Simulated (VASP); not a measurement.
# Si5C (P2_1) in VASP: single point with PBE

Aim: the single point of Si5C with PBE.

Program: VASP 6.6.1. These are calculated values, not measurements. Logs are shortened: lines on timing, memory, paths and dates and some standing lists are left out, and cuts for length are marked.

### 1 The cell of the first run

The structure is monoclinic, space group P2_1 (No. 4). The conventional cell has a = 5.370 Å, b = 4.878 Å, c = 6.961 Å, α = 90.00°, β = 90.09°, γ = 90.00°. Si (site symmetry 1) has 16 Si at 2.41 to 4.11 Å and 3 C at 3.61 to 4.11 Å within 4.2 Å. Within 2.6 Å of Si (site symmetry 1) lie 1 C at 1.92 Å and 4 Si at 2.41 to 2.57 Å. Within 3.2 Å of Si (site symmetry 1) lie 8 Si at 2.41 to 3.02 Å. Within 2.5 Å of Si (site symmetry 1) lie 1 C at 1.91 Å and 2 Si at 2.43 to 2.47 Å. Within 2.5 Å of Si (site symmetry 1) lie 2 C at 1.89 to 1.92 Å and 2 Si at 2.43 to 2.50 Å. Within 2.5 Å of C (site symmetry 1) lie 4 Si at 1.89 to 1.92 Å.

### 2 Single point, PBE

Contents of INCAR:

```
PREC = Accurate
ENCUT = 520
EDIFF = 1E-6
ISMEAR = 0
SIGMA = 0.1
LREAL = False
LASPH = True
NELM = 100
ALGO = Normal
ISIF = 2
LWAVE = False
LCHARG = False
GGA = PE
NBANDS = 36
```

Contents of KPOINTS:

```
regular mesh
0
Gamma
  8 8 6
```

Contents of POSCAR:

```
Si5C
1.0
    5.3703590014      0.0000000000      0.0028291580
    0.0000000000      4.8780299013      0.0000000000
   -0.0143421267      0.0000000000      6.9609625354
Si C
10 2
Direct
    0.9977597208      0.7616918205      0.5319089360
    0.8694862397      0.3896169638      0.1499545807
    0.0022402792      0.2616918205      0.4680910640
    0.1305137603      0.8896169638      0.8500454193
    0.9925923322      0.8814537868      0.1794649148
    0.0074076678      0.3814537868      0.8205350852
    0.5728388970      0.7020025222      0.6594084689
    0.5353620472      0.8258302831      0.1281676643
    0.4271611030      0.2020025222      0.3405915311
    0.4646379528      0.3258302831      0.8718323357
    0.4843414573      0.9393089319      0.8672733519
    0.5156585427      0.4393089319      0.1327266481
```

Potentials or basis: VASP PAW PBE potentials, release 64 (Si, C).

Run with:

```
$ cat potpaw_PBE.64/Si/POTCAR potpaw_PBE.64/C/POTCAR > POTCAR
$ mpirun -np 1 vasp_std > vasp.out
```

OUTCAR:

```text
PREC = Accurate
   ENCUT = 520
   EDIFF = 1E-6
   ISMEAR = 0
   LREAL = False
   LASPH = True
   NELM = 100
   ISIF = 2
   GGA = PE

 ion  position               nearest neighbor table
   1  0.998  0.762  0.532-   4 2.41   7 2.47   3 2.48   3 2.48   5 2.52   6 2.73
   2  0.869  0.390  0.150-  12 1.92   3 2.41   6 2.41   5 2.50   5 2.57   8 2.79   9 2.87  10 2.93

   3  0.002  0.262  0.468-   2 2.41   9 2.47   1 2.48   1 2.48   6 2.52   5 2.73
   4  0.131  0.890  0.850-  11 1.92   1 2.41   5 2.41   6 2.50   6 2.57  10 2.79   7 2.87   8 2.93

   5  0.993  0.881  0.179-   4 2.41   8 2.50   2 2.50   1 2.52   2 2.57   3 2.73   8 2.95   9 3.02

   6  0.007  0.381  0.821-   2 2.41  10 2.50   4 2.50   3 2.52   4 2.57   1 2.73  10 2.95   7 3.02

   7  0.573  0.702  0.659-  11 1.91  10 2.43   1 2.47   4 2.87   6 3.02
   8  0.535  0.826  0.128-  12 1.89  11 1.92   9 2.43   5 2.50   2 2.79   4 2.93   5 2.95  10 3.05
                            10 3.05
   9  0.427  0.202  0.341-  12 1.91   8 2.43   3 2.47   2 2.87   5 3.02
  10  0.465  0.326  0.872-  11 1.89  12 1.92   7 2.43   6 2.50   4 2.79   2 2.93   6 2.95   8 3.05
                             8 3.05
  11  0.484  0.939  0.867-  10 1.89   7 1.91   8 1.92   4 1.92
  12  0.516  0.439  0.133-   8 1.89   9 1.91  10 1.92   2 1.92

  LATTYP: Found a simple monoclinic cell.
 ALAT       =     5.3703597466
 B/A-ratio  =     0.9083246061
 C/A-ratio  =     1.2961845461
 COS(beta)  =    -0.0015335521

  Lattice vectors:

 A1 = (   5.3703590014,   0.0000000000,   0.0028291580)
 A2 = (   0.0000000000,   4.8780299013,   0.0000000000)
 A3 = (  -0.0143421267,   0.0000000000,   6.9609625354)

Analysis of symmetry for initial positions (statically):
=====================================================================
 Subroutine PRICEL returns:
 Original cell was already a primitive cell.

 Routine SETGRP: Setting up the symmetry group for a
 simple monoclinic supercell.

 Subroutine GETGRP returns: Found  2 space group operations
 (whereof  1 operations were pure point group operations)
 out of a pool of  4 trial point group operations.

The static configuration has the point symmetry C_1 .
 The point group associated with its full space group is C_2 .

Analysis of symmetry for dynamics (positions and initial velocities):
=====================================================================
 Subroutine PRICEL returns:
 Original cell was already a primitive cell.

 Routine SETGRP: Setting up the symmetry group for a
 simple monoclinic supercell.

 Subroutine GETGRP returns: Found  2 space group operations
 (whereof  1 operations were pure point group operations)
 out of a pool of  4 trial point group operations.

The dynamic configuration has the point symmetry C_1 .
 The point group associated with its full space group is C_2 .

 Subroutine INISYM returns: Found  2 space group operations
 (whereof  1 operations are pure point group operations),
 and found     1 'primitive' translations

----------------------------------------------------------------------------------------

                                     Primitive cell

  volume of cell :     182.3549

  direct lattice vectors                    reciprocal lattice vectors
     5.370359001  0.000000000  0.002829158     0.186207089  0.000000000  0.000383655
     0.000000000  4.878029901  0.000000000     0.000000000  0.205000793  0.000000000
    -0.014342127  0.000000000  6.960962535    -0.000075681  0.000000000  0.143658138

  length of vectors
     5.370359747  4.878029901  6.960977310     0.186207484  0.205000793  0.143658158

  position of ions in fractional coordinates (direct lattice)
     0.997759721  0.761691820  0.531908936
     0.869486240  0.389616964  0.149954581
     0.002240279  0.261691820  0.468091064
     0.130513760  0.889616964  0.850045419
     0.992592332  0.881453787  0.179464915
     0.007407668  0.381453787  0.820535085
     0.572838897  0.702002522  0.659408469
     0.535362047  0.825830283  0.128167664
     0.427161103  0.202002522  0.340591531
     0.464637953  0.325830283  0.871832336
     0.484341457  0.939308932  0.867273352
     0.515658543  0.439308932  0.132726648

  ion indices of the primitive-cell ions
   primitive index   ion index
                 1           1
                 2           2
                 3           3
                 4           4
                 5           5
                 6           6
                 7           7
                 8           8
                 9           9
                10          10
                11          11
                12          12

----------------------------------------------------------------------------------------

 KPOINTS: regular mesh

Automatic generation of k-mesh.
 Grid dimensions read from file:
 generate k-points for:    8    8    6

 Generating k-lattice:

  Cartesian coordinates                     Fractional coordinates (reciprocal lattice)
     0.023275886  0.000000000  0.000047957     0.125000000  0.000000000  0.000000000
     0.000000000  0.025625099  0.000000000     0.000000000  0.125000000  0.000000000
    -0.000012613  0.000000000  0.023943023    -0.000000000  0.000000000  0.166666667

  Length of vectors
     0.023275935  0.025625099  0.023943026

  Shift w.r.t. Gamma in fractional coordinates (k-lattice)
     0.000000000  0.000000000  0.000000000

 Subroutine IBZKPT returns following result:
 ===========================================

 Found    130 irreducible k-points:

 Following reciprocal coordinates:
            Coordinates               Weight
  0.000000  0.000000  0.000000      1.000000
  0.125000  0.000000  0.000000      2.000000
  0.250000  0.000000  0.000000      2.000000
  0.375000  0.000000  0.000000      2.000000
  0.500000  0.000000  0.000000      1.000000
  0.000000  0.125000  0.000000      2.000000
[... 16 lines left out ...]
  0.250000  0.500000  0.000000      2.000000
  0.375000  0.500000  0.000000      2.000000
 [... further k-points ...]
   k-points           NKPTS =    130   k-points in BZ     NKDIM =    130   number of bands    NBANDS=     36
   number of dos      NEDOS =    301   number of ions     NIONS =     12
   total plane-waves  NPLWV =  77760
   dimension x,y,z NGX =    40 NGY =   36 NGZ =   54
   dimension x,y,z NGXF=    80 NGYF=   72 NGZF=  108
   ions per type =              10   2
   NGX,Y,Z   is equivalent  to a cutoff of  12.38, 12.27, 12.90 a.u.
   NGXF,Y,Z  is equivalent  to a cutoff of  24.76, 24.54, 25.79 a.u.
 SYSTEM =  unknown system
   PREC   = accura    normal or accurate (medium, high low for compatibility)
   ISTART =      0    job   : 0-new  1-cont  2-samecut
   ICHARG =      2    charge: 1-file 2-atom 10-const
   ISPIN  =      1    spin polarized calculation?
   LNONCOLLINEAR =      F non collinear calculations
   LSORBIT =      F    spin-orbit coupling
   LASPH  =      T    aspherical Exc in radial PAW
   ENCUT  =  520.0 eV  38.22 Ry    6.18 a.u.   9.99  9.07 12.94*2*pi/ulx,y,z
   NELM   =    100;   NELMIN=  2; NELMDL= -5     # of ELM steps
   EDIFF  = 0.1E-05   stopping-criterion for ELM
   LREAL  =      F    real-space projection
   EDIFFG = 0.1E-04   stopping-criterion for IOM
   NSW    =      0    number of steps for IOM
   IBRION =     -1    ionic relax: 0-MD 1-quasi-New 2-CG
   NFREE  =      0    steps in history (QN), initial steepest desc. (CG)
   ISIF   =      2    stress and relaxation
   ISYM   =      2    0-nonsym 1-usesym 2-fastsym
   POTIM  = 0.5000    time-step for ionic-motion
   TEBEG  =    0.0;   TEEND  =   0.0 temperature during run
   PSTRESS=    0.0 pullay stress
   NELECT =      48.0000    total number of electrons
   NUPDOWN=      -1.0000    fix difference up-down
   EMIN   =  10.00;   EMAX   =-10.00  energy-range for DOS
   EFERMI =   0.00;   METHOD = LEGACY
   ISMEAR =     0;   SIGMA  =   0.10  broadening in eV -4-tet -1-fermi 0-gaus
   EFERMI_NEDOS =   21; number of points for ismear=-14 and -15
   IALGO  =     38    algorithm
   IMIX   =      4    mixing-type and parameters
     AMIX     =   0.40;   BMIX     =  1.00
     AMIX_MAG =   1.60;   BMIX_MAG =  1.00
  volume/ion in A,a.u.               =      15.20       102.55
  Fermi-wavevector in a.u.,A,eV,Ry     =   1.049179  1.982660 14.976961  1.100776
  Thomas-Fermi vector in A             =   2.184131
   LORBIT       =      0    0 simple, 1 ext, 2 COOP (PROOUT), +10 PAW based schemes
   GGA     = PE    functional components
   LHFCALC =     F    Hartree Fock is set to
   AEXX    =    0.0000 exact exchange contribution
   IVDW    =     0    specifies the selected vdW correction
   LEPSILON=     F    determine dielectric tensor
   LRPA    =     F    only Hartree local field effects (RPA)
 non-spin polarized calculation
 Gauss-broadening in eV      SIGMA  =   0.10
  energy-cutoff  :      520.00
  volume of cell :      182.35
 maximum number of plane-waves:      4954
   NGX = 19   NGY = 19   NGZ = 25

 number of electron      47.9999998 magnetization

 Free energy of the ion-electron system (eV)
  ---------------------------------------------------
  ext. energy  EPLUGINS =         0.00000000
  ---------------------------------------------------
  free energy    TOTEN  =       -67.76020460 eV

  energy without entropy =      -67.74377033  energy(sigma->0) =      -67.75198747

 E-fermi :   7.9228     XC(G=0): -10.4578

 val. band max:        7.9198019246   @ k =  -0.0000   0.2500   0.1667
 cond. band min:       7.9385475940   @ k =   0.2500   0.0000   0.1667
 fundamental gap:      0.0187456694
 Fermi energy:         7.9227832271

 k-point     1 :       0.0000    0.0000    0.0000
  band No.  band energies     occupation
      1      -7.1250      2.00000
      2      -5.0411      2.00000
      3      -3.6872      2.00000
      4      -1.8734      2.00000
      5      -1.5421      2.00000
      6      -0.8298      2.00000
[... 28 lines left out ...]
     35      12.4501      0.00000
     36      12.7922      0.00000

 k-point     2 :       0.1250    0.0000    0.0000
  band No.  band energies     occupation
      1      -7.0848      2.00000
      2      -5.0461      2.00000
      3      -3.7518      2.00000
      4      -1.8812      2.00000
      5      -1.6427      2.00000
      6      -0.6685      2.00000
[... 28 lines left out ...]
     35      12.6874      0.00000
     36      12.8131      0.00000

 k-point     3 :       0.2500    0.0000    0.0000
  band No.  band energies     occupation
      1      -6.9774      2.00000
      2      -5.0829      2.00000
      3      -3.9019      2.00000
      4      -1.8936      2.00000
      5      -1.6528      2.00000
      6      -0.4505      2.00000
[... 28 lines left out ...]
     35      12.4085      0.00000
     36      12.6218      0.00000
[... 742 lines left out ...]
 k-point    23 :       0.2500    0.5000    0.0000
  band No.  band energies     occupation
      1      -5.9120      2.00000
      2      -5.9120      2.00000
      3      -2.9252      2.00000
      4      -2.9252      2.00000
      5      -1.8261      2.00000
      6      -1.8261      2.00000
[... 28 lines left out ...]
     35      11.9480      0.00000
     36      11.9480      0.00000

 k-point    24 :       0.3750    0.5000    0.0000
  band No.  band energies     occupation
      1      -5.8322      2.00000
      2      -5.8322      2.00000
      3      -3.0177      2.00000
      4      -3.0177      2.00000
      5      -1.8108      2.00000
      6      -1.8108      2.00000
[... 28 lines left out ...]
     35      11.7109      0.00000
     36      11.7111      0.00000

 [... further k-points ...]

------------------------ aborting loop because EDIFF is reached ----------------------------------------

  FORCE on cell =-STRESS in cart. coord.  units (eV):
  Direction    XX          YY          ZZ          XY          YZ          ZX
  --------------------------------------------------------------------------------------
  -------------------------------------------------------------------------------------
  Total       -0.0450961     -0.0816667     -0.0705132      0.0000000      0.0000000      0.0161546
  in kB       -0.3962159     -0.7175265     -0.6195316      0.0000000      0.0000000      0.1419351
  external PRESSURE =      -0.5777580 kB  Pullay stress =       0.0000000 kB

 VOLUME and BASIS-vectors are now :
 -----------------------------------------------------------------------------
  energy-cutoff  :      520.00
  volume of cell :      182.35
      direct lattice vectors                 reciprocal lattice vectors
     5.370359001  0.000000000  0.002829158     0.186207089  0.000000000  0.000383655
     0.000000000  4.878029901  0.000000000     0.000000000  0.205000793  0.000000000
    -0.014342127  0.000000000  6.960962535    -0.000075681  0.000000000  0.143658138

 POSITION                                       TOTAL-FORCE (eV/Angst)
 -----------------------------------------------------------------------------------
      5.35070      3.71556      3.70542        -0.004171     -0.001746      0.003364
      4.66730      1.90056      1.04629         0.002810     -0.000497      0.003043
      0.00532      1.27654      3.25837         0.004171     -0.001746     -0.003364
      0.68871      4.33958      5.91750        -0.002810     -0.000497     -0.003043
      5.32800      4.29976      1.25206        -0.003089      0.001261     -0.000790
      0.02801      1.86074      5.71173         0.003089      0.001261      0.000790
      3.06689      3.42439      4.59174         0.000156     -0.002997      0.002711
      2.87325      4.02842      0.89368        -0.000975      0.000606      0.001719
      2.28912      0.98537      2.37205        -0.000156     -0.002997     -0.002711
      2.48277      1.58941      6.07011         0.000975      0.000606     -0.001719
      2.58865      4.58198      6.03843         0.001971      0.003374     -0.003622
      2.76737      2.14296      0.92536        -0.001971      0.003374      0.003622
 -----------------------------------------------------------------------------------
    total drift:                               -0.000000     -0.000158      0.000000

  FREE ENERGIE OF THE ION-ELECTRON SYSTEM (eV)
  ---------------------------------------------------
  free  energy   TOTEN  =       -67.7602045998 eV

  energy  without entropy=      -67.7437703344  energy(sigma->0) =      -67.75198747
```

Wall time 12 min (1 thread of Intel Xeon Platinum 8259CL at 2.50GHz (Skylake/Cascade Lake), shared host); peak memory 0.68 GiB.

Results:

```yaml
Free_energy: -67.7602 eV
Pressure: -0.1 GPa
Largest_force: 0.006 eV/Å
Band_gap_on_the_k_mesh: zero (bands 24 and 25 overlap by 1.59 eV)
```

Forces in eV/Å, atoms in the order of the input:
```
Si  -0.004 -0.002  0.003
Si   0.003  0.000  0.003
Si   0.004 -0.002 -0.003
Si  -0.003  0.000 -0.003
Si  -0.003  0.001 -0.001
Si   0.003  0.001  0.001
Si   0.000 -0.003  0.003
Si  -0.001  0.001  0.002
Si   0.000 -0.003 -0.003
Si   0.001  0.001 -0.002
C    0.002  0.003 -0.004
C   -0.002  0.003  0.004
```
